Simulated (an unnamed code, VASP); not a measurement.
## Two plane-wave programs on ScPt

The input INCAR:

```
ALGO = Normal
EDIFF = 1E-8
ENCUT = 520
GGA = CA
ISIF = 2
ISMEAR = -1
LASPH = True
LCHARG = False
LEFG = True
LREAL = False
LWAVE = False
NBANDS = 18
NELM = 80
PREC = Accurate
SIGMA = 0.05
```

Contents of KPOINTS:

```
k-points
0
Gamma
  10 10 10
```

Contents of POSCAR:

```
ScPt
1.0
    3.2700000000     -0.0327000000     -0.0327000000
   -0.0327000000      3.2700000000     -0.0327000000
   -0.0327000000     -0.0327000000      3.2700000000
Sc Pt
1 1
Direct
    0.5000000000      0.5000000000      0.5000000000
    0.0000000000      0.0000000000      0.0000000000
```

Input for the unnamed code:

```yaml
crystal:
  lattice:
    - [3.27, -0.0327, -0.0327]
    - [-0.0327, 3.27, -0.0327]
    - [-0.0327, -0.0327, 3.27]
  atoms:
    - { symbol: Sc, position: [0.5, 0.5, 0.5] }
    - { symbol: Pt, position: [0.0, 0.0, 0.0] }
kpoints:
  mp_grid: { grid: [10, 10, 10] }
scf:
  occupations: { method: fermi_dirac, width: 0.05 }
hamiltonian:
  xc: lda
  pseudopotentials: { kind: paw }
output:
  forces: true
  stress: true
  eigenvalues: true
  efg: { contact_densities: true }
```

Change from the starting cell: equal xy, yz and zx shear strains of -2 %, PAW files.

Alike in both runs: task electric field gradients; functional LDA; k mesh 10 × 10 × 10; occupations fermi-dirac, width 0.05 eV; no spin polarisation.

```csv
,VASP,unnamed code
version,VASP 6.6.1,unnamed code
potentials or method,"VASP PAW LDA potentials, release 64 (Sc_sv, Pt)","PAW with the unnamed code's default frozen-core files, scalar-relativistic"
plane-wave cutoff (eV),520,420
valence electrons in the cell,21,29
```

|  | VASP | unnamed code | unnamed code less VASP |
| --- | --- | --- | --- |
| pressure (GPa) | -4.7 | -5.3 | -0.61 |
| traceless stress, the component that is largest in VASP (GPa) | 1.08 | 1.04 | -0.032 |
| size of Vzz on the site where it differs most (V/Å²) | 24.2 | 37.8 | +13.55 |

LDA's correlation is that of Perdew and Zunger in VASP and of Perdew and Wang (1992) in the unnamed code. VASP's potentials hold 21 valence electrons a cell and the unnamed code's 29, so a difference there can come from the potentials and not from the codes.

Spin-orbit coupling is off throughout.

Run times:

- unnamed code: 3.7 s of wall time on 1 thread of an Intel Xeon 6975P-C (Granite Rapids), started by `dft run input.yaml --threads 1 --pin off --max-ram 3072MiB --backend cpu --events-out ev --progress --plain --runs-dir out`.

Each run was timed once on a host shared with other jobs, which can slow it. A time includes anything else that the run computed. The unnamed code was a development build.
